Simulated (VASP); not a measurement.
Here is a VASP 6.6.1 calculation.

Contents of INCAR:

```
PREC     = Accurate       # precision mode
ENCUT    = 500            # plane-wave cutoff, eV
EDIFF    = 1E-7           # SCF threshold, eV
ISMEAR   = 0              # smearing method
SIGMA    = 0.1            # smearing width, eV
LREAL    = F              # projectors in reciprocal space
LASPH    = T              # aspherical terms in the spheres
NELM     = 120            # most SCF steps
ALGO     = Normal         # electronic algorithm
ISIF     = 3              # what is computed and relaxed
LWAVE    = F              # write WAVECAR
LCHARG   = F              # write CHGCAR
GGA      = CA             # functional
IBRION   = 2              # ionic algorithm
NSW      = 100            # ionic steps
EDIFFG   = -0.005         # ionic threshold
GGA_COMPAT= F            
NELMIN   = 4
```

File KPOINTS:

```
regular mesh
0
Gamma
  12 12 12
```

Contents of POSCAR:

```
InAg
1.0
    3.4647886600      0.0000000000      0.0000000000
    0.0000000000      3.4647886600      0.0000000000
    0.0000000000      0.0000000000      3.4647886600
In Ag
1 1
Direct
    0.5000000000      0.5000000000      0.5000000000
    0.0000000000      0.0000000000      0.0000000000
```

Potentials or basis: VASP PAW LDA potentials, release 64 (In_d, Ag).

Launch:

```console
$ cat potpaw_LDA.64/In_d/POTCAR potpaw_LDA.64/Ag/POTCAR > POTCAR
$ mpirun -np 1 vasp_std > vasp.out
```

Problem. What does it give for the band gap on the k mesh?

Solution. Zero (bands 12 and 13 overlap by 4.18 eV).

Problem. Estimate the relaxed volume.

Solution. 19.30 Å³/atom.

Problem. Estimate the space group after relaxing (to 0.1 Å).

Solution. Pm-3m (No. 221).

Step by step:
| step | energy change (eV) | largest force (eV/Å) | pressure (GPa) | volume (Å³) |
| --- | --- | --- | --- | --- |
| 1 | 0.0000 | 0.0000 | -4.94 | 41.59 |
| 2 | -0.0459 | 0.0000 | 1.71 | 37.85 |
| 3 | -0.0499 | 0.0000 | 0.01 | 38.61 |

Caveat: spin-orbit coupling is left out, which moves the levels of the heavy elements.

The LDA cell relaxation behind this (2 atoms in its input) took 2.8 min on one MPI rank of Intel Xeon 8481C. The host was shared with other jobs, which can slow a run.
